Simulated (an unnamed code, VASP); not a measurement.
Be5ZnSe6: VASP beside the unnamed code

```
CELL_PARAMETERS angstrom
3.72436 0.00000 0.00000
-1.86218 3.22539 0.00000
0.00000 0.00000 18.32144
ATOMIC_POSITIONS crystal
Be 0.00000 0.00000 0.00917
Be 0.66667 0.33333 0.65734
Be 0.00000 0.00000 0.49550
Be 0.33333 0.66667 0.33339
Be 0.66667 0.33333 0.17130
Zn 0.33333 0.66667 0.83586
Se 0.33333 0.66667 0.96970
Se 0.66667 0.33333 0.77905
Se 0.00000 0.00000 0.61787
Se 0.33333 0.66667 0.45571
Se 0.66667 0.33333 0.29362
Se 0.00000 0.00000 0.13150
```

Alike in both runs: functional PBE; k mesh 6 × 6 × 1; occupations gaussian, width 0.1 eV; no spin polarisation.

The unnamed code relaxed the structure, and its values are those at the end. VASP's run is a single point on that final structure, the one shown.

|  | VASP | unnamed code |
| --- | --- | --- |
| version | VASP 6.6.1 | unnamed code |
| potentials or method | VASP PAW PBE potentials, release 64 (Be, Zn, Se) | scalar-relativistic, plane waves, PAW |
| plane-wave cutoff (eV) | 600 | 420 |
| valence electrons in the cell | 58 | 118 |

|  | VASP | unnamed code | unnamed code less VASP |
| --- | --- | --- | --- |
| gap on the k mesh at the Fermi level (eV) | 2.11 | 2.12 | +0.013 |
| least direct gap on the mesh (eV) | 2.81 | 2.81 | 0.000 |
| pressure (GPa) | 0.2 | 0.0 | -0.19 |
| rms of the force components (eV/Å) | 0.009 | 0.008 | -0.0010 |

VASP's potentials hold 58 valence electrons a cell and the unnamed code's 118, so a difference there can come from the potentials and not from the codes.

Run times:

|  | VASP | unnamed code |
| --- | --- | --- |
| wall time | not given | 52 s |
| run on | 1 core | 1 thread |
| processor | virtual AMD Turin | Arm Neoverse V2 |
| launch command | `mpirun -np 1 vasp_std > vasp.out` | `dft run input.yaml --threads 1 --pin off --max-ram 2560MiB --backend cpu --events-out ev --progress --plain --runs-dir out` |

Each run was timed once on a shared host, so it is rough. The unnamed code's time covers its whole relaxation, of 5 steps. The unnamed code was a development build.
